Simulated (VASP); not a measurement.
## TaSe2: single point with PBE

System: TaSe2, a slab with vacuum.

```
CELL_PARAMETERS angstrom
3.47426 0.00000 0.00000
-1.73713 3.00879 0.00000
0.00000 0.00000 19.34790
ATOMIC_POSITIONS crystal
Ta 0.00000 0.00000 0.50000
Se 0.33333 0.66667 0.58652
Se 0.33333 0.66667 0.41348
```

* Program: VASP 6.6.1
* Task: single point
* Functional: PBE
* Potentials or basis: VASP PAW PBE potentials, release 64 (Ta_pv, Se)
* Cutoff: 400 eV
* k mesh: 12 × 12 × 1
* Occupations: fermi-dirac, width 0.05 eV
* Spin: no spin polarisation

```
Largest force          : 0.047 eV/Å
Band gap on the k mesh : zero (an odd number of electrons rules out a gap without spin polarisation)
```

Forces on the atoms (eV/Å):
```
Ta   0.000  0.000  0.000
Se   0.000  0.000  0.047
Se   0.000  0.000 -0.047
```

Levels at points of the mesh, in eV from the Fermi level:
```tsv
k point	band 7	band 8	band 9	band 10	band 11	band 12	band 13	band 14	band 15	band 16
(0.00, 0.00, 0.00)	-1.95	-1.95	-1.54	-0.90	-0.90	0.71	3.16	3.16	3.27	3.27
(0.50, 0.00, 0.00)	-4.26	-3.58	-2.49	-1.51	-0.94	-0.35	3.06	3.39	4.05	4.61
```

It took 94 s on 1 thread of Intel(R) Xeon(R) Processor (Emerald Rapids) (shared host), peak memory 0.25 GiB.

Caveat: spin-orbit coupling is left out, which moves the levels of the heavy elements; an odd number of electrons without spin polarisation forces a metal; a magnetic or distorted state may lie lower.
